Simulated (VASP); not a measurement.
## Fe: single point with BLYP

Fe:

```
Fe
1.0
    -1.41813    1.41813    1.41813
     1.41813   -1.41813    1.41813
     1.41813    1.41813   -1.41813
Fe
1
Direct
  0.00000 0.00000 0.00000
```

```yaml
Program: VASP 6.6.1
Task: single point
Functional: BLYP
Potentials_or_basis: VASP PAW PBE potentials, release 64 (Fe)
Cutoff: 600 eV
k_mesh: 26 × 26 × 26
Occupations: fermi-dirac, width 0.1 eV
Spin: no spin polarisation
```

```yaml
Pressure: -8.2 GPa
Band_gap_on_the_k_mesh: zero (bands 4 and 5 overlap by 1.82 eV)
```

Levels at points of the mesh, in eV from the Fermi level:
```csv
k point,band 1,band 2,band 3,band 4,band 5,band 6,band 7,band 8,band 9
"(0.00, 0.00, 0.00)",-8.22,-1.61,-1.61,-1.61,-0.02,-0.02,25.16,25.16,25.16
"(0.50, 0.00, 0.00)",-4.36,-2.74,-0.06,0.19,0.74,1.19,7.85,18.55,20.32
"(0.50, 0.50, 0.50)",-4.05,-4.05,0.91,0.91,0.91,10.09,10.09,10.09,16.26
```

Run time: 41 s on 1 thread of Intel Xeon 8481C, on a shared host, peak memory 0.19 GiB.

Caveat: the cell stands under tension; the PAW data sets were made with another functional, which shifts forces and pressure a little; the run has no spin polarisation. Spin polarisation is off, so any magnetic state and its effect on volume and gap are missing.
